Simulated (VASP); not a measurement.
# ScGa5S (P4/mmm) in VASP: further runs, part 2 of 2

VASP 6.6.1. The steps go on from the part before.

**4. Relaxation of cell and atoms, PBE**

This run uses another cell than the first one, of 18.29 Å³/atom.

Input file INCAR:

```
PREC = Accurate ; ENCUT = 600
EDIFF = 1E-6 ; ISMEAR = 0
SIGMA = 0.2 ; LREAL = F
LASPH = T ; NELM = 60
ALGO = Normal ; ISIF = 3
LWAVE = F ; LCHARG = F
GGA = PE ; IBRION = 2
NSW = 36 ; EDIFFG = -0.08
```

Input file KPOINTS:

```
regular mesh
0
Gamma
  4 4 2
```

Input file POSCAR:

```
ScGa5S
1.0
    4.0000000000      0.0000000000      0.0000000000
    0.0000000000      4.0000000000      0.0000000000
    0.0000000000      0.0000000000      8.0000000000
Sc Ga S
1 5 1
Direct
    0.0000000000      0.0000000000      0.0000000000
    0.0000000000      0.0000000000      0.5000000000
    0.0000000000      0.5000000000      0.2700000000
    0.0000000000      0.5000000000      0.7300000000
    0.5000000000      0.0000000000      0.7300000000
    0.5000000000      0.0000000000      0.2700000000
    0.5000000000      0.5000000000      0.0000000000
```

Potentials or basis: VASP PAW PBE potentials, release 64 (Sc_sv, Ga_d, S).

On the command line:

```sh
> cat potpaw_PBE.64/Sc_sv/POTCAR potpaw_PBE.64/Ga_d/POTCAR potpaw_PBE.64/S/POTCAR > POTCAR
> mpirun -np 1 vasp_std > vasp.out
```

OUTCAR:

```text
PREC = Accurate
   ENCUT = 600
   EDIFF = 1E-6
   ISMEAR = 0
   LREAL = F
   LASPH = T
   NELM = 60
   ISIF = 3
   GGA = PE
   IBRION = 2
   NSW = 36
   EDIFFG = -0.08

 ion  position               nearest neighbor table
   1  0.000  0.000  0.000-   7 2.83   7 2.83   7 2.83   7 2.83   3 2.94   3 2.94   4 2.94   4 2.94
                             5 2.94   6 2.94   5 2.94   6 2.94
   2  0.000  0.000  0.500-   3 2.72   4 2.72   5 2.72   6 2.72   3 2.72   4 2.72   5 2.72   6 2.72

   3  0.000  0.500  0.270-   2 2.72   2 2.72   6 2.83   6 2.83   6 2.83   6 2.83   1 2.94   1 2.94

   4  0.000  0.500  0.730-   2 2.72   2 2.72   5 2.83   5 2.83   5 2.83   5 2.83   1 2.94   1 2.94

   5  0.500  0.000  0.730-   2 2.72   2 2.72   4 2.83   4 2.83   4 2.83   4 2.83   1 2.94   1 2.94

   6  0.500  0.000  0.270-   2 2.72   2 2.72   3 2.83   3 2.83   3 2.83   3 2.83   1 2.94   1 2.94

   7  0.500  0.500  0.000-   1 2.83   1 2.83   1 2.83   1 2.83

  LATTYP: Found a simple tetragonal cell.
 ALAT       =     4.0000000000
 C/A-ratio  =     2.0000000000

  Lattice vectors:

 A1 = (   4.0000000000,   0.0000000000,   0.0000000000)
 A2 = (   0.0000000000,   4.0000000000,   0.0000000000)
 A3 = (   0.0000000000,   0.0000000000,   8.0000000000)

Analysis of symmetry for initial positions (statically):
=====================================================================
 Subroutine PRICEL returns:
 Original cell was already a primitive cell.

 Routine SETGRP: Setting up the symmetry group for a
 simple tetragonal supercell.

 Subroutine GETGRP returns: Found 16 space group operations
 (whereof 16 operations were pure point group operations)
 out of a pool of 16 trial point group operations.

The static configuration has the point symmetry D_4h.

Analysis of symmetry for dynamics (positions and initial velocities):
=====================================================================
 Subroutine PRICEL returns:
 Original cell was already a primitive cell.

 Routine SETGRP: Setting up the symmetry group for a
 simple tetragonal supercell.

[... 125 lines left out ...]
   LORBIT       =      0    0 simple, 1 ext, 2 COOP (PROOUT), +10 PAW based schemes
   GGA     = PE    functional components
   LHFCALC =     F    Hartree Fock is set to
   AEXX    =    0.0000 exact exchange contribution
   IVDW    =     0    specifies the selected vdW correction
   LEPSILON=     F    determine dielectric tensor
   LRPA    =     F    only Hartree local field effects (RPA)
 conjugate gradient relaxation of ions
 non-spin polarized calculation
 Gauss-broadening in eV      SIGMA  =   0.20
  energy-cutoff  :      600.00
  volume of cell :      128.00
 maximum number of plane-waves:      4336
 NGX is ok and might be reduce to    32

--------------------------------------- Ionic step        1  -------------------------------------------

 number of electron      82.0000004 magnetization

 Free energy of the ion-electron system (eV)
  ---------------------------------------------------
  ext. energy  EPLUGINS =         0.00000000
  ---------------------------------------------------
  free energy    TOTEN  =       -26.38880251 eV

  energy without entropy =      -26.31984169  energy(sigma->0) =      -26.35432210

------------------------ aborting loop because EDIFF is reached ----------------------------------------

  FORCE on cell =-STRESS in cart. coord.  units (eV):
  Direction    XX          YY          ZZ          XY          YZ          ZX
  --------------------------------------------------------------------------------------
  -------------------------------------------------------------------------------------
  Total        0.1258218      0.1258218      6.4594629      0.0000000      0.0000000      0.0000000
  in kB        1.5749122      1.5749122     80.8531648      0.0000000      0.0000000      0.0000000
  external PRESSURE =      28.0009964 kB  Pullay stress =       0.0000000 kB
[... 104 lines left out ...]
  FREE ENERGIE OF THE ION-ELECTRON SYSTEM (eV)
  ---------------------------------------------------
  free  energy   TOTEN  =       -26.7329540420 eV

  energy  without entropy=      -26.6404575179  energy(sigma->0) =      -26.68670578

[... ionic steps 4 to 9 ...]

--------------------------------------- Ionic step       10  -------------------------------------------

 number of electron      82.0000000 magnetization

------------------------ aborting loop because EDIFF is reached ----------------------------------------
[... 77 lines left out ...]
--------------------------------------- Ionic step       12  -------------------------------------------

 number of electron      81.9999976 magnetization

 Free energy of the ion-electron system (eV)
  ---------------------------------------------------
  ext. energy  EPLUGINS =         0.00000000
  ---------------------------------------------------
  free energy    TOTEN  =       -27.22367529 eV

  energy without entropy =      -27.11842492  energy(sigma->0) =      -27.17105010

 E-fermi :   5.2405     XC(G=0): -10.5346

 val. band max:        5.2208083671   @ k =   0.5000   0.2500   0.0000
 cond. band min:       5.2595023530   @ k =   0.5000   0.5000   0.0000
 fundamental gap:      0.0386939859
 Fermi energy:         5.2404642050

 k-point     1 :       0.0000    0.0000    0.0000
  band No.  band energies     occupation
      1     -45.1878      2.00000
      2     -23.7975      2.00000
      3     -23.7975      2.00000
      4     -23.7886      2.00000
      5     -10.1179      2.00000
      6     -10.1148      2.00000
[... 647 lines left out ...]
  FREE ENERGIE OF THE ION-ELECTRON SYSTEM (eV)
  ---------------------------------------------------
  free  energy   TOTEN  =       -27.2236752912 eV

  energy  without entropy=      -27.1184249151  energy(sigma->0) =      -27.17105010

 reached required accuracy - stopping structural energy minimisation
```

CONTCAR:

```text
ScGa5S
   1.00000000000000
     3.6839623573504228    0.0000000000000000   -0.0000000000000000
     0.0000000000000000    3.6839623573504228    0.0000000000000000
     0.0000000000000000   -0.0000000000000000   10.2396527585265851
  Sc              Ga              S
     1     5     1
Direct
     0.0000000000000000    1.0000000000000000    0.0000000000000000
     0.0000000000000000    1.0000000000000000    0.5000000000000000
     0.0000000000000000    0.5000000000000000    0.2831822570998933
     0.0000000000000000    0.5000000000000000    0.7168177429001069
     0.5000000000000000    0.0000000000000000    0.7168177429001069
     0.5000000000000000    0.0000000000000000    0.2831822570998933
     0.5000000000000000    0.5000000000000000    0.0000000000000000

  0.00000000E+00  0.00000000E+00  0.00000000E+00
  0.00000000E+00  0.00000000E+00  0.00000000E+00
  0.00000000E+00  0.00000000E+00  0.00000000E+00
  0.00000000E+00  0.00000000E+00  0.00000000E+00
  0.00000000E+00  0.00000000E+00  0.00000000E+00
  0.00000000E+00  0.00000000E+00  0.00000000E+00
  0.00000000E+00  0.00000000E+00  0.00000000E+00
```

Wall time 14 min (1 thread of Intel Xeon Platinum 8375C at 2.90GHz (Ice Lake), shared host); peak memory 0.3 GiB.

Results:

```
Free energy                           : -27.2237 eV
Relaxed volume                        : 19.85 Å³/atom
Relaxed cell                          : a = 3.684 Å, b = 3.684 Å, c = 10.240 Å, α = 90.00°, β = 90.00°, γ = 90.00°
Space group after relaxing (to 0.1 Å) : P4/mmm (No. 123)
Energy gained by relaxing             : 119.3 meV/atom
Ionic steps                           : 12
Pressure after relaxing               : -0.3 GPa
Largest force after relaxing          : 0.032 eV/Å
Band gap on the k mesh                : zero (bands 41 and 42 overlap by 2.83 eV)
```

Forces in eV/Å, atoms in the order of the input:
```
Sc   0.000  0.000  0.000
Ga   0.000  0.000  0.000
Ga   0.000  0.000  0.032
Ga   0.000  0.000 -0.032
Ga   0.000  0.000 -0.032
Ga   0.000  0.000  0.032
S    0.000  0.000  0.000
```

The path:
```csv
step,energy change (eV),largest force (eV/Å),pressure (GPa),volume (Å³)
1,0.0000,0.4012,2.80,128.00
2,-0.2353,0.2007,-0.36,133.93
3,-0.3442,0.0472,-3.68,142.80
4,-0.5234,0.0139,-3.12,141.28
5,-0.6747,0.0239,-2.22,139.07
6,-0.8044,0.0236,2.19,133.80
7,-0.8014,0.0221,0.13,135.78
8,-0.8153,0.0254,1.22,134.72
9,-0.8150,0.0253,1.40,134.53
10,-0.8292,0.0349,0.90,136.97
11,-0.8293,0.0344,0.84,137.16
12,-0.8349,0.0317,-0.27,138.97
```

Final structure:
```
CELL_PARAMETERS angstrom
3.68396 0.00000 0.00000
0.00000 3.68396 0.00000
0.00000 0.00000 10.23965
ATOMIC_POSITIONS crystal
Sc 0.00000 0.00000 0.00000
Ga 0.00000 0.00000 0.50000
Ga 0.00000 0.50000 0.28318
Ga 0.00000 0.50000 0.71682
Ga 0.50000 0.00000 0.71682
Ga 0.50000 0.00000 0.28318
S 0.50000 0.50000 0.00000
```

Caveat: the k points lie up to 0.43 Å⁻¹ apart in the final cell, too coarse for converged energies and pressures of a metal; a cell axis changed by over 15 % at a fixed basis, so the end point is rough.

**5. Relaxation of cell and atoms, PBE**

This run uses another cell than the first one, of 18.30 Å³/atom.

Input file INCAR:

```
SYSTEM = ScGa5S
PREC     = Accurate       ! precision mode
ENCUT    = 600            ! plane-wave cutoff, eV
EDIFF    = 1E-7           ! SCF threshold, eV
ISMEAR   = 0              ! smearing method
SIGMA    = 0.2            ! smearing width, eV
LREAL    = .False.        ! projectors in reciprocal space
LASPH    = .True.         ! aspherical terms in the spheres
NELM     = 60             ! most SCF steps
ALGO     = Normal         ! electronic algorithm
ISIF     = 3              ! what is computed and relaxed
LWAVE    = .False.        ! write WAVECAR
LCHARG   = .False.        ! write CHGCAR
GGA      = PE             ! functional
IBRION   = 2              ! ionic algorithm
NSW      = 36             ! ionic steps
EDIFFG   = -0.08          ! ionic threshold
```

Input file KPOINTS:

```
regular mesh
0
Gamma
  4 4 3
  0 0 0
```

Input file POSCAR:

```
ScGa5S
1.0
    4.2000000000      0.0000000000      0.0000000000
    0.0000000000      4.2000000000      0.0000000000
    0.0000000000      0.0000000000      7.2600000000
Sc Ga S
1 5 1
Direct
    0.0000000000      0.0000000000      0.0000000000
    0.0000000000      0.5000000000      0.6900000000
    0.5000000000      0.0000000000      0.6900000000
    0.0000000000      0.5000000000      0.3100000000
    0.5000000000      0.0000000000      0.3100000000
    0.5000000000      0.5000000000      0.0000000000
    0.0000000000      0.0000000000      0.5000000000
```

On the command line:

```sh
> cat potpaw_PBE.64/Sc_sv/POTCAR potpaw_PBE.64/Ga_d/POTCAR potpaw_PBE.64/S/POTCAR > POTCAR
> mpirun -np 1 vasp_std > vasp.out
```

Run time: 22 min. Hardware: 1 thread of Intel Xeon Platinum 8375C at 2.90GHz (Ice Lake), shared host; peak memory 0.33 GiB.

Results (log left out):

```yaml
Free_energy: -25.9543 eV
Relaxed_volume: 19.10 Å³/atom
Relaxed_cell: a = 3.945 Å, b = 3.945 Å, c = 8.589 Å, α = 90.00°, β = 90.00°, γ = 90.00°
Space_group_after_relaxing_to_0.1_Å: P4/mmm (No. 123)
Energy_gained_by_relaxing: 225.2 meV/atom
Ionic_steps: 16
Pressure_after_relaxing: 0.3 GPa
Largest_force_after_relaxing: 0.011 eV/Å
Band_gap_on_the_k_mesh: zero (bands 41 and 42 overlap by 1.54 eV)
```

Forces on the atoms (eV/Å):
```
Sc   0.000  0.000  0.000
Ga   0.000  0.000  0.011
Ga   0.000  0.000  0.011
Ga   0.000  0.000 -0.011
Ga   0.000  0.000 -0.011
Ga   0.000  0.000  0.000
S    0.000  0.000  0.000
```

Stress tensor (GPa, compression positive):
```
0.21 0.00 0.00
0.00 0.21 0.00
0.00 0.00 0.63
```

The path:
| step | energy change (eV) | largest force (eV/Å) | pressure (GPa) | volume (Å³) |
| --- | --- | --- | --- | --- |
| 1 | 0.0000 | 1.1179 | 6.21 | 128.07 |
| 2 | -0.4260 | 0.7945 | -0.40 | 141.67 |
| 3 | -0.4471 | 0.7347 | -1.77 | 145.89 |
| 4 | -0.6610 | 0.7900 | -2.03 | 144.61 |
| 5 | -1.1619 | 0.2861 | -1.46 | 140.97 |
| 6 | -1.1323 | 0.8725 | 3.02 | 133.27 |
| 7 | -1.3411 | 0.0545 | -0.15 | 137.97 |
| 8 | -1.3533 | 0.1817 | 0.35 | 136.99 |
| 9 | -1.4596 | 0.3251 | -0.65 | 137.80 |
| 10 | -1.4705 | 0.3976 | -0.95 | 138.06 |
| 11 | -1.4715 | 0.3758 | -0.90 | 137.99 |
| 12 | -1.5236 | 0.3280 | 0.88 | 132.99 |
| 13 | -1.5241 | 0.3330 | 0.74 | 133.35 |
| 14 | -1.5723 | 0.0702 | -0.08 | 134.64 |
| 15 | -1.5739 | 0.0173 | -0.22 | 134.91 |
| 16 | -1.5766 | 0.0108 | 0.35 | 133.68 |

Final structure:
```cif
data_structure
_symmetry_space_group_name_H-M 'P 1'
_symmetry_Int_Tables_number 1
_cell_length_a 3.9452
_cell_length_b 3.9452
_cell_length_c 8.5887
_cell_angle_alpha 90.000
_cell_angle_beta 90.000
_cell_angle_gamma 90.000
_cell_volume 133.68
loop_
_atom_site_label
_atom_site_type_symbol
_atom_site_fract_x
_atom_site_fract_y
_atom_site_fract_z
_atom_site_occupancy
Sc1 Sc 0.00000 0.00000 0.00000 1
Ga1 Ga 0.00000 0.50000 0.73527 1
Ga2 Ga 0.50000 0.00000 0.73527 1
Ga3 Ga 0.00000 0.50000 0.26473 1
Ga4 Ga 0.50000 0.00000 0.26473 1
Ga5 Ga 0.50000 0.50000 0.00000 1
S1 S 0.00000 0.00000 0.50000 1
```

Levels at points of the mesh, in eV from the Fermi level:
```csv
k point,band 38,band 39,band 40,band 41,band 42,band 43,band 44,band 45
"(0.00, 0.00, 0.00)",-0.67,-0.67,-0.22,0.19,0.19,0.22,0.67,1.84
"(0.50, 0.00, 0.00)",-2.02,-1.22,-0.69,-0.51,0.72,0.97,2.50,2.80
"(0.50, 0.50, 0.00)",-3.60,-3.44,-2.98,-1.59,0.53,0.53,0.57,1.29
```

Caveat: the k points lie up to 0.40 Å⁻¹ apart in the final cell, too coarse for converged energies and pressures of a metal; a cell axis changed by over 15 % at a fixed basis, so the end point is rough.

**6. Single point, PBE, collinear spin**

This run uses another cell than the first one, of 18.82 Å³/atom.

Input file INCAR:

```
SYSTEM = ScGa5S
  PREC = Accurate
  ENCUT = 520
  EDIFF = 1E-7
  ISMEAR = 0
  SIGMA = 0.1
  LREAL = .False.
  LASPH = .True.
  NELM = 150
  ALGO = Normal
  ISIF = 2
  LWAVE = .False.
  LCHARG = .False.
  ISPIN = 2
  MAGMOM = 1 0 0 0 0 0 0
  LORBIT = 11
  LMAXMIX = 4
  GGA = PE
  NBANDS = 54
```

Input file KPOINTS:

```
Automatic mesh
0
Gamma
  4 4 2
  0 0 0
```

Input file POSCAR:

```
ScGa5S
1.0
    3.9004220494      0.0000000000      0.0000000000
    0.0000000000      3.9004220494      0.0000000000
    0.0000000000      0.0000000000      8.6582482911
Sc Ga S
1 5 1
Direct
    0.0000000000      0.0000000000      0.5000000000
    0.5000000000      0.0000000000      0.7861287572
    0.0000000000      0.5000000000      0.2138712428
    0.0000000000      0.5000000000      0.7861287572
    0.5000000000      0.0000000000      0.2138712428
    0.5000000000      0.5000000000      0.0000000000
    0.5000000000      0.5000000000      0.5000000000
```

Potentials or basis: VASP PAW PBE potentials, release 64 (Sc_sv, Ga_d, S).

On the command line:

```sh
> cat potpaw_PBE.64/Sc_sv/POTCAR potpaw_PBE.64/Ga_d/POTCAR potpaw_PBE.64/S/POTCAR > POTCAR
> mpirun -np 1 vasp_std > vasp.out
```

Wall time 1.8 min (1 thread of Intel Xeon 6975P-C (Granite Rapids), shared host); peak memory 0.34 GiB.

It converged, with:

```
Free energy                                           : -27.1115 eV
Pressure                                              : 0.1 GPa
Largest force                                         : 0.016 eV/Å
Band gap on the k mesh                                : zero (filled and empty bands overlap)
Net moment                                            : 0.00 μB per cell
Valence electrons inside the program's atomic spheres : Sc 9.28; Ga 11.59, 11.67 (each value once); S 3.68
```

Forces in eV/Å, atoms in the order of the input:
```
Sc   0.000  0.000  0.000
Ga   0.000  0.000 -0.016
Ga   0.000  0.000  0.016
Ga   0.000  0.000 -0.016
Ga   0.000  0.000  0.016
Ga   0.000  0.000  0.000
S    0.000  0.000  0.000
```

Stress tensor (GPa, compression positive):
```
0.07 0.00 0.00
0.00 0.07 0.00
0.00 0.00 0.26
```

Levels at points of the mesh, in eV from the Fermi level:
Spin up:
| k point | band 37 | band 38 | band 39 | band 40 | band 41 | band 42 | band 43 | band 44 | band 45 | band 46 |
| --- | --- | --- | --- | --- | --- | --- | --- | --- | --- | --- |
| (0.00, 0.00, 0.00) | -1.82 | -0.75 | -0.75 | -0.55 | -0.55 | 0.01 | 0.14 | 0.86 | 0.96 | 1.63 |
| (0.50, 0.00, 0.00) | -3.07 | -2.60 | -1.34 | 0.79 | 0.91 | 0.93 | 1.20 | 1.68 | 2.45 | 2.67 |
| (0.50, 0.50, 0.00) | -4.37 | -4.37 | -3.77 | -2.92 | -1.66 | 0.24 | 0.24 | 0.74 | 0.74 | 0.88 |
| (0.00, 0.00, 0.50) | -1.59 | -1.39 | -1.39 | -1.26 | -0.81 | 0.68 | 0.68 | 0.96 | 1.24 | 1.33 |
| (0.50, 0.00, 0.50) | -3.87 | -1.98 | -0.34 | 0.56 | 0.74 | 0.74 | 0.83 | 1.68 | 1.84 | 2.86 |
| (0.50, 0.50, 0.50) | -3.42 | -3.38 | -3.34 | -3.05 | -3.05 | -1.77 | -1.77 | 1.82 | 2.11 | 2.14 |
Spin down:
```
           k point  band 38  band 39  band 40  band 41  band 42  band 43  band 44  band 45
(0.00, 0.00, 0.00)    -0.75    -0.75    -0.55    -0.55     0.01     0.14     0.86     0.96
(0.50, 0.00, 0.00)    -2.60    -1.34     0.79     0.91     0.93     1.20     1.68     2.45
(0.50, 0.50, 0.00)    -4.37    -3.77    -2.92    -1.66     0.24     0.24     0.74     0.74
(0.00, 0.00, 0.50)    -1.39    -1.39    -1.26    -0.81     0.68     0.68     0.96     1.24
(0.50, 0.00, 0.50)    -1.98    -0.34     0.56     0.74     0.74     0.83     1.68     1.84
(0.50, 0.50, 0.50)    -3.38    -3.34    -3.05    -3.05    -1.77    -1.77     1.82     2.11
```

Caveat: the k points lie up to 0.40 Å⁻¹ apart, too coarse for converged energies and pressures of a metal.

**7. Overview**

| task | spin | cell | k mesh | cutoff (eV) | smearing | gap on the mesh (eV) | pressure (GPa) | relaxed volume (Å³/atom) | largest force (eV/Å) |
| --- | --- | --- | --- | --- | --- | --- | --- | --- | --- |
| relaxation of cell and atoms | off | relaxed from a = 4.059, b = 4.059, c = 7.274 Å, 7 atoms, atomic positions A | 4 × 4 × 3 | 600 | gaussian 0.2 eV | none | -0.1 | 19.00 | 0.03 |
| single point | off | a = 3.681, b = 3.681, c = 10.273 Å, 7 atoms, atomic positions B | 8 × 8 × 4 | 520 | gaussian 0.1 eV | none | 0.1 | - | - |
| relaxation of cell and atoms | off | relaxed from a = 4.000, b = 4.000, c = 8.000 Å, 7 atoms, atomic positions C | 4 × 4 × 2 | 600 | gaussian 0.2 eV | none | -0.3 | 19.85 | 0.03 |
| relaxation of cell and atoms | off | relaxed from a = 4.200, b = 4.200, c = 7.260 Å, 7 atoms, atomic positions D | 4 × 4 × 3 | 600 | gaussian 0.2 eV | none | 0.3 | 19.10 | 0.01 |
| single point | collinear | a = 3.900, b = 3.900, c = 8.658 Å, 7 atoms, atomic positions E | 4 × 4 × 2 | 520 | gaussian 0.1 eV | none | 0.1 | - | 0.02 |

Alike in all rows: level PBE; potentials or basis VASP PAW PBE potentials, release 64 (Sc_sv, Ga_d, S).

Caveats: some runs use coarse meshes; a cell axis changed by over 15 % at a fixed basis, so the end point is rough (at least some runs).

Total energies depend on the potentials used, so only differences within one code and one set of settings carry meaning.

The gap in the log of VASP goes by the Fermi energy; the results here count the filled bands.